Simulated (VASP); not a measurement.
Runs of VASP 6.6.1 on CdTe (pbe). The structure is that of space group F-43m (No. 216), or close to it. The cells are those of the table. 

```csv
cell,smearing,gap on the mesh (eV),pressure (GPa)
"a = 4.677, b = 4.677, c = 4.727 Å, angles 59.6, 59.6, 60.0°, 2 atoms",gaussian 0.02 eV,0.55,0.0
"a = 4.682, b = 4.682, c = 4.727 Å, angles 59.7, 59.7, 59.8°, 2 atoms",gaussian 0.02 eV,0.55,(a)
"a = 4.678, b = 4.678, c = 4.727 Å, angles 59.6, 59.6, 59.9°, 2 atoms",gaussian 0.02 eV,0.56,0.0
"a = 4.676, b = 4.676, c = 4.727 Å, angles 59.6, 59.6, 60.0°, 2 atoms",gaussian 0.01 eV,0.55,0.0
"a = 4.676, b = 4.676, c = 4.727 Å, angles 59.6, 59.6, 60.0°, 2 atoms",gaussian 0.02 eV,0.55,0.0
```

Alike in all rows: task single point; level PBE; potentials or basis VASP PAW PBE potentials, release 64 (Cd, Te); no spin polarisation; k mesh 8 × 8 × 8; cutoff (eV) 500.

**Question.** Fill in the values left out.

**Answer.** (a) -0.1.

Caveats: spin-orbit coupling is left out, which moves the levels of the heavy elements.

A k mesh can miss the band edges, and the runs leave out spin-orbit coupling on Cd, Te.

Run times: 5 timed runs behind this (PBE single point; inputs of 2 atoms) took 2.2 to 2.7 min of wall time each (median 2.5 min), on one MPI rank of Intel Xeon 8259CL. Launch command: `mpirun -np 1 vasp_std > vasp.out`. The hosts were shared with other jobs, which can slow a run.
